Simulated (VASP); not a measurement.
# Sn2Se4N in VASP: single point with PBE+D3(BJ)

Aim: the single point of Sn2Se4N with PBE+D3(BJ).

Everything below comes from runs of VASP 6.6.1. Logs are shortened: lines on timing, memory, paths and dates and some standing lists are left out, and cuts for length are marked.

### 1 The cell of the first run

The cell holds a slab with vacuum, 14 atoms: a = 7.740 Å, b = 7.740 Å, c = 13.900 Å, α = 90.00°, β = 90.00°, γ = 120.00°.

### 2 Single point, PBE+D3(BJ)

The input, INCAR:

```
SYSTEM = Sn2Se4N
PREC = Accurate
ENCUT = 520
EDIFF = 1E-6
ISMEAR = -1
SIGMA = 0.05
LREAL = .False.
LASPH = .True.
NELM = 120
ALGO = Normal
ISIF = 2
LWAVE = .False.
LCHARG = .True.
GGA = PE
IVDW = 12
LELF = .True.
LVHAR = .True.
NBANDS = 70
GGA_COMPAT = .False.
NELMDL = -8
```

The input, KPOINTS:

```
regular mesh
0
Gamma
  2 2 1
  0 0 0
```

The input, POSCAR:

```
Sn2Se4N
1.0
    7.7400000000      0.0000000000      0.0000000000
   -3.8700000000      6.7030370000      0.0000000000
    0.0000000000      0.0000000000     13.9000000000
Sn Se N
4 8 2
Direct
    0.0049432722      0.0105325392      0.1682733813
   -0.0145695526      0.5053828585      0.1671438849
    0.4992885085      0.0163806346      0.1696258993
    0.4961601679      0.5033539275      0.1627338129
    0.3328968979      0.1823054236      0.2794244604
    0.1640752473      0.3519747840      0.0438776978
    0.3543032895      0.6836453387      0.2670647482
    0.1684405721      0.8486899297      0.0567985612
    0.8444192673      0.2005956405      0.2788705036
    0.6556479823      0.3358179285      0.0520215827
    0.8357930627      0.6581494329      0.2837050360
    0.6638062114      0.8444082884      0.0485467626
   -0.1179312203      0.4314760608      0.5200359712
   -0.2543193005      0.3490358176      0.5640143885
```

Potentials or basis: VASP PAW PBE potentials, release 64 (Sn_d, Se, N).

Launch:

```console
cat potpaw_PBE.64/Sn_d/POTCAR potpaw_PBE.64/Se/POTCAR potpaw_PBE.64/N/POTCAR > POTCAR
mpirun -np 1 vasp_std > vasp.out
```

OUTCAR:

```text
SYSTEM = Sn2Se4N
   PREC = Accurate
   ENCUT = 520
   EDIFF = 1E-6
   ISMEAR = -1
   LREAL = .False.
   LASPH = .True.
   NELM = 120
   ISIF = 2
   GGA = PE
   IVDW = 12
   NELMDL = -8
 IVDW          = 12

 ion  position               nearest neighbor table
   1  0.005  0.011  0.168-   8 2.68   5 2.69   9 2.81  12 2.83  11 2.86   6 2.87
   2  0.985  0.505  0.167-   9 2.57  11 2.59  10 2.73   8 2.77   6 2.81   7 2.84
   3  0.499  0.016  0.170-   7 2.61  10 2.69   5 2.70   8 2.72   9 2.77  12 2.81
   4  0.496  0.503  0.163-   7 2.61  10 2.68   5 2.69   6 2.77  12 2.78  11 2.83
   5  0.333  0.182  0.279-   1 2.69   4 2.69   3 2.70
   6  0.164  0.352  0.044-   4 2.77   2 2.81   1 2.87
   7  0.354  0.684  0.267-   4 2.61   3 2.61   2 2.84
   8  0.168  0.849  0.057-   1 2.68   3 2.72   2 2.77
   9  0.844  0.201  0.279-   2 2.57   3 2.77   1 2.81
  10  0.656  0.336  0.052-   4 2.68   3 2.69   2 2.73
  11  0.836  0.658  0.284-   2 2.59   4 2.83   1 2.86
  12  0.664  0.844  0.049-   4 2.78   3 2.81   1 2.83
  13  0.882  0.431  0.520-  14 1.11
  14  0.746  0.349  0.564-  13 1.11

  LATTYP: Found a hexagonal cell.
 ALAT       =     7.7400000000
 C/A-ratio  =     1.7958656331

  Lattice vectors:

 A1 = (   7.7400000000,   0.0000000000,   0.0000000000)
 A2 = (  -3.8700000000,   6.7030370000,   0.0000000000)
 A3 = (   0.0000000000,   0.0000000000,  13.9000000000)

Analysis of symmetry for initial positions (statically):
=====================================================================
 Subroutine PRICEL returns:
 Original cell was already a primitive cell.

 Routine SETGRP: Setting up the symmetry group for a
 hexagonal supercell.

 Subroutine GETGRP returns: Found  1 space group operations
 (whereof  1 operations were pure point group operations)
 out of a pool of 24 trial point group operations.

The static configuration has the point symmetry C_1 .

Analysis of symmetry for dynamics (positions and initial velocities):
=====================================================================
 Subroutine PRICEL returns:
 Original cell was already a primitive cell.

 Routine SETGRP: Setting up the symmetry group for a
 hexagonal supercell.

 Subroutine GETGRP returns: Found  1 space group operations
 (whereof  1 operations were pure point group operations)
 out of a pool of 24 trial point group operations.

The dynamic configuration has the point symmetry C_1 .

 Subroutine INISYM returns: Found  1 space group operations
 (whereof  1 operations are pure point group operations),
 and found     1 'primitive' translations

----------------------------------------------------------------------------------------

                                     Primitive cell

  volume of cell :     721.1529

  direct lattice vectors                    reciprocal lattice vectors
     7.740000000  0.000000000  0.000000000     0.129198966  0.074593054  0.000000000
    -3.870000000  6.703037000  0.000000000     0.000000000  0.149186108  0.000000000
     0.000000000  0.000000000 13.900000000     0.000000000  0.000000000  0.071942446

  length of vectors
     7.740000000  7.740000325 13.900000000     0.149186114  0.149186108  0.071942446

  position of ions in fractional coordinates (direct lattice)
     0.004943272  0.010532539  0.168273381
     0.985430447  0.505382858  0.167143885
     0.499288509  0.016380635  0.169625899
     0.496160168  0.503353928  0.162733813
     0.332896898  0.182305424  0.279424460
     0.164075247  0.351974784  0.043877698
     0.354303290  0.683645339  0.267064748
     0.168440572  0.848689930  0.056798561
     0.844419267  0.200595640  0.278870504
     0.655647982  0.335817928  0.052021583
     0.835793063  0.658149433  0.283705036
     0.663806211  0.844408288  0.048546763
     0.882068780  0.431476061  0.520035971
     0.745680699  0.349035818  0.564014388

  ion indices of the primitive-cell ions
   primitive index   ion index
                 1           1
                 2           2
                 3           3
                 4           4
                 5           5
                 6           6
                 7           7
                 8           8
                 9           9
                10          10
                11          11
                12          12
                13          13
                14          14

----------------------------------------------------------------------------------------

 KPOINTS: regular mesh

Automatic generation of k-mesh.
 Grid dimensions read from file:
 generate k-points for:    2    2    1

 Generating k-lattice:

  Cartesian coordinates                     Fractional coordinates (reciprocal lattice)
     0.064599483  0.037296527  0.000000000     0.500000000  0.000000000  0.000000000
     0.000000000  0.074593054  0.000000000     0.000000000  0.500000000  0.000000000
     0.000000000  0.000000000  0.071942446     0.000000000  0.000000000  1.000000000

  Length of vectors
     0.074593057  0.074593054  0.071942446

  Shift w.r.t. Gamma in fractional coordinates (k-lattice)
     0.000000000  0.000000000  0.000000000

 Subroutine IBZKPT returns following result:
 ===========================================

 Found      4 irreducible k-points:

 Following reciprocal coordinates:
            Coordinates               Weight
  0.000000  0.000000  0.000000      1.000000
  0.500000  0.000000  0.000000      1.000000
  0.000000  0.500000  0.000000      1.000000
  0.500000  0.500000  0.000000      1.000000
   k-points           NKPTS =      4   k-points in BZ     NKDIM =      4   number of bands    NBANDS=     70
   number of dos      NEDOS =    301   number of ions     NIONS =     14
   total plane-waves  NPLWV = 388800
   dimension x,y,z NGX =    60 NGY =   60 NGZ =  108
   dimension x,y,z NGXF=   120 NGYF=  120 NGZF=  216
   ions per type =               4   8   2
   NGX,Y,Z   is equivalent  to a cutoff of  12.89, 12.89, 12.92 a.u.
   NGXF,Y,Z  is equivalent  to a cutoff of  25.77, 25.77, 25.83 a.u.
 SYSTEM =  Sn2Se4N
   PREC   = accura    normal or accurate (medium, high low for compatibility)
   ISTART =      0    job   : 0-new  1-cont  2-samecut
   ICHARG =      2    charge: 1-file 2-atom 10-const
   ISPIN  =      1    spin polarized calculation?
   LNONCOLLINEAR =      F non collinear calculations
   LSORBIT =      F    spin-orbit coupling
   LASPH  =      T    aspherical Exc in radial PAW
   ENCUT  =  520.0 eV  38.22 Ry    6.18 a.u.  14.39 14.39 25.84*2*pi/ulx,y,z
   NELM   =    120;   NELMIN=  2; NELMDL= -8     # of ELM steps
   EDIFF  = 0.1E-05   stopping-criterion for ELM
   LREAL  =      F    real-space projection
   EDIFFG = 0.1E-04   stopping-criterion for IOM
   NSW    =      0    number of steps for IOM
   IBRION =     -1    ionic relax: 0-MD 1-quasi-New 2-CG
   NFREE  =      0    steps in history (QN), initial steepest desc. (CG)
   ISIF   =      2    stress and relaxation
   ISYM   =      2    0-nonsym 1-usesym 2-fastsym
   POTIM  = 0.5000    time-step for ionic-motion
   TEBEG  =    0.0;   TEEND  =   0.0 temperature during run
   PSTRESS=    0.0 pullay stress
   NELECT =     114.0000    total number of electrons
   NUPDOWN=      -1.0000    fix difference up-down
   EMIN   =  10.00;   EMAX   =-10.00  energy-range for DOS
   EFERMI =   0.00;   METHOD = LEGACY
   ISMEAR =    -1;   SIGMA  =   0.05  broadening in eV -4-tet -1-fermi 0-gaus
   EFERMI_NEDOS =   21; number of points for ismear=-14 and -15
   IALGO  =     38    algorithm
   IMIX   =      4    mixing-type and parameters
     AMIX     =   0.40;   BMIX     =  1.00
     AMIX_MAG =   1.60;   BMIX_MAG =  1.00
  volume/ion in A,a.u.               =      51.51       347.61
  Fermi-wavevector in a.u.,A,eV,Ry     =   0.885185  1.672757 10.660876  0.783552
  Thomas-Fermi vector in A             =   2.006185
   LORBIT       =      0    0 simple, 1 ext, 2 COOP (PROOUT), +10 PAW based schemes
   GGA     = PE    functional components
   LHFCALC =     F    Hartree Fock is set to
   AEXX    =    0.0000 exact exchange contribution
   IVDW    =    12    specifies the selected vdW correction
   LEPSILON=     F    determine dielectric tensor
   LRPA    =     F    only Hartree local field effects (RPA)
 non-spin polarized calculation
  energy-cutoff  :      520.00
  volume of cell :      721.15
 maximum number of plane-waves:     19430
 NGX is ok and might be reduce to    60
   NGX = 29   NGY = 29   NGZ = 51

 number of electron     114.0000002 magnetization

 Free energy of the ion-electron system (eV)
  ---------------------------------------------------
  ext. energy  EPLUGINS =         0.00000000
  ---------------------------------------------------
  free energy    TOTEN  =       -63.22033500 eV

  energy without entropy =      -63.21685075  energy(sigma->0) =      -63.21859287

 E-fermi :  -1.1476     XC(G=0):  -5.3064

 val. band max:       -1.3984131597   @ k =   0.5000   0.5000   0.0000
 cond. band min:      -0.9246689146   @ k =   0.0000   0.0000   0.0000
 fundamental gap:      0.4737442451
 Fermi energy:        -1.1476205711

 k-point     1 :       0.0000    0.0000    0.0000
  band No.  band energies     occupation
      1     -23.8154      2.00000
      2     -22.7366      2.00000
      3     -22.7198      2.00000
      4     -22.6776      2.00000
      5     -22.6648      2.00000
      6     -22.6638      2.00000
[... 61 lines left out ...]
     68       3.0146      0.00000
     69       3.1873      0.00000

 k-point     2 :       0.5000    0.0000    0.0000
  band No.  band energies     occupation
      1     -23.8154      2.00000
      2     -22.7262      2.00000
      3     -22.7083      2.00000
      4     -22.6757      2.00000
      5     -22.6625      2.00000
      6     -22.6615      2.00000
[... 61 lines left out ...]
     68       3.7862      0.00000
     69       3.8778      0.00000

 k-point     3 :       0.0000    0.5000    0.0000
  band No.  band energies     occupation
      1     -23.8154      2.00000
      2     -22.7213      2.00000
      3     -22.7109      2.00000
      4     -22.6772      2.00000
      5     -22.6669      2.00000
      6     -22.6583      2.00000
[... 61 lines left out ...]
     68       3.7913      0.00000
     69       3.8882      0.00000

 k-point     4 :       0.5000    0.5000    0.0000
  band No.  band energies     occupation
      1     -23.8154      2.00000
      2     -22.7256      2.00000
      3     -22.7094      2.00000
      4     -22.6659      2.00000
      5     -22.6652      2.00000
      6     -22.6590      2.00000
[... 61 lines left out ...]
     68       3.6813      0.00000
     69       3.8246      0.00000
 [bands above 69 left out]

------------------------ aborting loop because EDIFF is reached ----------------------------------------

 Edisp (eV)   -3.09323

 E8    (eV) :    -1.4141

  FORCE on cell =-STRESS in cart. coord.  units (eV):
  Direction    XX          YY          ZZ          XY          YZ          ZX
  --------------------------------------------------------------------------------------
  -------------------------------------------------------------------------------------
  Total       0.37365     0.72697     1.84854    -0.21053    -1.18723    -2.48235
  in kB       0.83014     1.61509     4.10687    -0.46773    -2.63765    -5.51500
  external pressure =        2.18 kB  Pullay stress =        0.00 kB

 VOLUME and BASIS-vectors are now :
 -----------------------------------------------------------------------------
  energy-cutoff  :      520.00
  volume of cell :      721.15
      direct lattice vectors                 reciprocal lattice vectors
     7.740000000  0.000000000  0.000000000     0.129198966  0.074593054  0.000000000
    -3.870000000  6.703037000  0.000000000     0.000000000  0.149186108  0.000000000
     0.000000000  0.000000000 13.900000000     0.000000000  0.000000000  0.071942446

 POSITION                                       TOTAL-FORCE (eV/Angst)
 -----------------------------------------------------------------------------------
     -0.00250      0.07060      2.33900        -0.692554     -0.034380     -0.587929
      5.67140      3.38760      2.32330         0.883164      0.502801     -1.080188
      3.80110      0.10980      2.35780         0.459814     -0.182260     -0.611301
      1.89230      3.37400      2.26200        -0.059911      0.453756     -0.748237
      1.87110      1.22200      3.88400        -0.126016     -0.090983      0.465678
     -0.09220      2.35930      0.60990        -0.008650     -0.238276      0.731853
      0.09660      4.58250      3.71220        -0.472636     -0.183366      1.275412
     -1.98070      5.68880      0.78950        -0.170155     -0.124998     -0.197045
      5.75950      1.34460      3.87630         0.235243     -0.977946      0.466853
      3.77510      2.25100      0.72310         0.068160      0.098140     -0.255421
      3.92200      4.41160      3.94350        -0.565403      0.597449      0.002405
      1.87000      5.66010      0.67480         0.450399      0.176309      0.553865
      5.15740      2.89220      7.22850         0.839954      0.631844     -0.698447
      4.42080      2.33960      7.83980        -0.841411     -0.628089      0.682501
 -----------------------------------------------------------------------------------
    total drift:                               -0.000233     -0.000211     -0.000437

  FREE ENERGIE OF THE ION-ELECTRON SYSTEM (eV)
  ---------------------------------------------------
  free  energy   TOTEN  =       -66.3135693115 eV

  energy  without entropy=      -66.3100850618  energy(sigma->0) =      -66.31182719
```

It took 8.6 min on 1 thread of Intel Xeon Platinum 8259CL at 2.50GHz (Skylake/Cascade Lake), shared host; peak memory 0.86 GiB.

What came out:

```yaml
Free_energy: -66.3136 eV
Largest_force: 1.483 eV/Å
Band_gap_on_the_k_mesh: 0.47 eV (least direct gap 0.52 eV)
Dispersion_energy_per_atom: -0.221 eV
```

Forces on the atoms (eV/Å):
```
Sn  -0.693 -0.034 -0.588
Sn   0.883  0.503 -1.080
Sn   0.460 -0.182 -0.611
Sn  -0.060  0.454 -0.748
Se  -0.126 -0.091  0.466
Se  -0.009 -0.238  0.732
Se  -0.473 -0.183  1.275
Se  -0.170 -0.125 -0.197
Se   0.235 -0.978  0.467
Se   0.068  0.098 -0.255
Se  -0.565  0.597  0.002
Se   0.450  0.176  0.554
N    0.840  0.632 -0.698
N   -0.841 -0.628  0.683
```

Caveat: the k points lie up to 0.47 Å⁻¹ apart; the standard files for N, O and F lose accuracy on very short bonds; the atoms stand as in a frame of molecular dynamics; there is no dipole correction, which matters where the two faces differ; spin-orbit coupling is left out, which moves the levels of the heavy elements.
